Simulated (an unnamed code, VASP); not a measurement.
## AlNi3: VASP beside the unnamed code

File INCAR:

```
PREC     = Accurate       # precision mode
ENCUT    = 520            # plane-wave cutoff, eV
EDIFF    = 1E-7           # SCF threshold, eV
ISMEAR   = 0              # smearing method
SIGMA    = 0.15           # smearing width, eV
LREAL    = F              # projectors in reciprocal space
LASPH    = T              # aspherical terms in the spheres
NELM     = 60             # most SCF steps
ALGO     = Fast           # electronic algorithm
ISIF     = 2              # what is computed and relaxed
LWAVE    = F              # write WAVECAR
LCHARG   = T              # write CHGCAR
GGA      = PS             # functional
LELF     = T              # ELF
LVHAR    = T            
NBANDS   = 24             # bands
```

KPOINTS

```
regular mesh
0
Gamma
  14 14 14
```

The input POSCAR:

```
AlNi3
1.0
    0.0000000000      2.7984078593      3.0222804880
    2.7984078593      0.0000000000      3.0222804880
    2.7984078593      2.7984078593      0.0000000000
Al Ni
1 3
Direct
    0.5000000000      0.5000000000      0.5000000000
    0.2500000000      0.2500000000      0.2500000000
    0.0000000000      0.0000000000      0.0000000000
    0.7500000000      0.7500000000      0.7500000000
```

Input for the unnamed code:

```yaml
crystal:
  lattice:
    - [0.0, 2.7984078593, 3.022280488]
    - [2.7984078593, 0.0, 3.022280488]
    - [2.7984078593, 2.7984078593, 0.0]
  atoms:
    - { symbol: Al, position: [0.5, 0.5, 0.5] }
    - { symbol: Ni, position: [0.25, 0.25, 0.25] }
    - { symbol: Ni, position: [0.0, 0.0, 0.0] }
    - { symbol: Ni, position: [0.75, 0.75, 0.75] }
basis:
  ecutwfc: 420
kpoints:
  mp_grid: { grid: [14, 14, 14] }
hamiltonian:
  xc: pbesol
scf:
  occupations: { method: gaussian, width: 0.15 }
output:
  forces: true
  stress: true
  eigenvalues: true
```

Change from the starting cell: strain +0.000 along x and y, +0.080 along z, atoms carried along.

Alike in both runs: task single point; functional PBEsol; k mesh 14 × 14 × 14; occupations gaussian, width 0.15 eV; no spin polarisation.

|  | VASP | unnamed code |
| --- | --- | --- |
| version | VASP 6.6.1 | unnamed code |
| potentials or method | VASP PAW PBE potentials, release 64 (Al, Ni) | scalar-relativistic, plane waves, PAW |
| plane-wave cutoff (eV) | 520 | 420 |
| valence electrons in the cell | 33 | 57 |

|  | VASP | unnamed code | unnamed code less VASP |
| --- | --- | --- | --- |
| gap on the k mesh at the Fermi level (eV) | none | none | - |
| pressure (GPa) | -12.8 | -12.9 | -0.16 |
| traceless stress, the component that is largest in VASP (GPa) | 1.40 | 1.49 | +0.085 |

VASP's potentials were made for PBE, not for PBEsol. A gap of «none» marks a metal or a gap that the smearing closes. VASP's potentials hold 33 valence electrons a cell and the unnamed code's 57, so a difference there can come from the potentials and not from the codes.

Cost of the runs:

|  | VASP | unnamed code |
| --- | --- | --- |
| wall time | not given | 11 s |
| run on | 1 core | 2 threads |
| processor | Intel Xeon 6975P-C (Granite Rapids) | Intel Xeon Platinum 8488C (Sapphire Rapids) |
| launch command | `mpirun -np 1 vasp_std > vasp.out` | `dft run input.yaml --threads 2 --pin off --max-ram 5120MiB --backend cpu --events-out ev --progress --plain --runs-dir out` |

Each time is that of a single run on a host shared with other jobs, which can slow it. A run may also have computed things that aren't shown. The unnamed code was a development build. These times show the scale of the cost.
